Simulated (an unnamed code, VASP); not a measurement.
**Two plane-wave programs on KRb2**

Contents of INCAR:

```
SYSTEM = KRb2
PREC = Accurate
ENCUT = 520
EDIFF = 1E-6
ISMEAR = 0
SIGMA = 0.1
LREAL = .FALSE.
LASPH = .TRUE.
NELM = 80
ALGO = Normal
ISIF = 2
LWAVE = .FALSE.
LCHARG = .FALSE.
GGA = PE
NBANDS = 20
```

KPOINTS

```
regular mesh
0
G
  4 4 4
  0 0 0
```

File POSCAR:

```
KRb2
1.0
    0.0000000000      3.9025634400      3.9025634400
    3.9025634400      0.0000000000      3.9025634400
    3.9025634400      3.9025634400      0.0000000000
K Rb
1 2
Direct
    0.0000000000      0.0000000000      0.0000000000
    0.7500000000      0.7500000000      0.7500000000
    0.2500000000      0.2500000000      0.2500000000
```

Input for the unnamed code:

```yaml
crystal:
  lattice:
    - [0.0, 3.90256344, 3.90256344]
    - [3.90256344, 0.0, 3.90256344]
    - [3.90256344, 3.90256344, 0.0]
  atoms:
    - { symbol: K, position: [0.0, 0.0, 0.0] }
    - { symbol: Rb, position: [0.75, 0.75, 0.75] }
    - { symbol: Rb, position: [0.25, 0.25, 0.25] }
basis:
  ecutwfc: 420
kpoints:
  mp_grid: { grid: [4, 4, 4] }
hamiltonian:
  xc: pbe
scf:
  occupations: { method: gaussian, width: 0.1 }
  lower_state_search: "off"
output:
  forces: true
  stress: true
  eigenvalues: true
```

Change from the starting cell: species swapped into the SrCl2 type (Fm-3m, No. 225).

Alike in both runs: task single point; functional PBE; k mesh 4 × 4 × 4; occupations gaussian, width 0.1 eV; no spin polarisation.

|  | VASP | unnamed code |
| --- | --- | --- |
| version | VASP 6.6.1 | unnamed code |
| potentials or method | VASP PAW PBE potentials, release 64 (K_sv, Rb_sv) | scalar-relativistic, plane waves, PAW |
| plane-wave cutoff (eV) | 520 | 420 |
| valence electrons in the cell | 27 | 27 |

```csv
,VASP,unnamed code,unnamed code less VASP
gap on the k mesh at the Fermi level (eV),none,none,-
pressure (GPa),8.7,8.7,-0.02
```

A gap of «none» marks a metal or a gap that the smearing closes. The functional is the same, so the differences come from potentials, cutoffs and numerics.

Cost of the runs:

|  | unnamed code | VASP |
| --- | --- | --- |
| wall time | 1.6 s | not given |
| run on | 1 thread | 1 core |
| processor | Intel Xeon Platinum 8175M (Skylake/Cascade Lake) | virtual AMD Turin |
| launch command | `dft run input.yaml --threads 1 --pin off --max-ram 2560MiB --backend cpu --events-out ev --progress --plain --runs-dir out` | `mpirun -np 1 vasp_std > vasp.out` |

Each run was timed once on a host shared with other jobs, which can slow it. A run may also have computed things that aren't shown. The unnamed code was a development build.
